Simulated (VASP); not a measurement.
Input of a VASP 6.6.1 run:

INCAR

```
ALGO     = Normal         # electronic algorithm
EDIFF    = 1E-6           # SCF threshold, eV
EDIFFG   = -0.01          # ionic threshold
ENCUT    = 600            # plane-wave cutoff, eV
GGA      = PS             # functional
IBRION   = 2              # ionic algorithm
ISIF     = 3              # what is computed and relaxed
ISMEAR   = 0              # smearing method
LASPH    = True           # aspherical terms in the spheres
LCHARG   = False          # write CHGCAR
LREAL    = False          # projectors in reciprocal space
LWAVE    = False          # write WAVECAR
NELM     = 80             # most SCF steps
NSW      = 80             # ionic steps
PREC     = Accurate       # precision mode
SIGMA    = 0.1            # smearing width, eV
```

Contents of KPOINTS:

```
k-points
0
Gamma
  16 16 16
```

Contents of POSCAR:

```
CoO
1.0
    0.0000000000      2.1744804960      2.1744804960
    2.1744804960      0.0000000000      2.1744804960
    2.1744804960      2.1744804960      0.0000000000
Co O
1 1
Direct
    0.0000000000      0.0000000000      0.0000000000
    0.2500000000      0.2500000000      0.2500000000
```

Potentials or basis: VASP PAW PBE potentials, release 64 (Co, O).

The run is started by

```console
$ cat potpaw_PBE.64/Co/POTCAR potpaw_PBE.64/O/POTCAR > POTCAR
$ mpirun -np 1 vasp_std > vasp.out
```

(1) Estimate the relaxed volume.

(2) Estimate the relaxed cell.

(3) What does it give for the space group after relaxing (to 0.05 Å)?

Answers

(1) 9.92 Å³/atom.

(2) a = 3.038 Å, b = 3.038 Å, c = 3.038 Å, α = 60.00°, β = 60.00°, γ = 60.00°.

(3) F-43m (No. 216).

Caveat: the PAW data sets were made with another functional, which shifts forces and pressure a little; an odd number of electrons without spin polarisation forces a metal; a magnetic or distorted state may lie lower; the run has no spin polarisation.

The PBEsol cell relaxation behind this (2 atoms in its input) took 87 s (wall time) on one MPI rank of Intel Xeon 6975P-C. The host was shared with other jobs.
